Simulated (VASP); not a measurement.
Runs of VASP 6.6.1 on AlN. The structure is that of space group Cm (No. 8), or close to it. The cells are those of the table. 

```csv
cell,gap on the mesh (eV),pressure (GPa),largest force (eV/Å)
"a = 3.111, b = 3.111, c = 10.745 Å, angles 71.0, 71.0, 60.0°, 8 atoms",3.55,-2.2,2.10
"a = 3.111, b = 3.111, c = 10.206 Å, angles 79.0, 79.0, 60.0°, 8 atoms",3.39,-1.7,1.58
"a = 3.111, b = 3.111, c = 10.440 Å, angles 74.9, 74.9, 60.0°, 8 atoms",3.58,-2.3,2.14
"a = 3.111, b = 3.111, c = 9.966 Å, angles 87.8, 87.8, 60.0°, 8 atoms",4.56,(a),1.10
"a = 3.111, b = 3.111, c = 10.047 Å, angles 83.3, 83.3, 60.0°, 8 atoms",3.45,(b),1.59
```

Alike in all rows: task single point; level r2SCAN; potentials or basis VASP PAW PBE potentials, release 64 (Al, N); no spin polarisation; k mesh 8 × 8 × 3; cutoff (eV) 520; smearing gaussian 0.05 eV.

**Question.** Estimate the missing entries.

**Answer.** (a) -1.3; (b) -1.6.

Caveats: the PAW data sets were made with another functional, which shifts forces and pressure a little; the stress differs along the axes, from -7 to 5 GPa (at least some runs); the stress differs along the axes, from -8 to 7 GPa (at least some runs); the stress differs along the axes, from -8 to 5 GPa (at least some runs); the stress differs along the axes, from -7 to 7 GPa (at least some runs).

A k mesh can miss the band edges.

Run times: 5 timed runs behind this (r2SCAN single point; inputs of 8 atoms) needed 3.8 to 4.5 min of wall time each (median 4.2 min), on one MPI rank of Intel Xeon 6975P-C (Granite Rapids). Launch command: `mpirun -np 1 vasp_std > vasp.out`. The hosts were shared with other jobs.
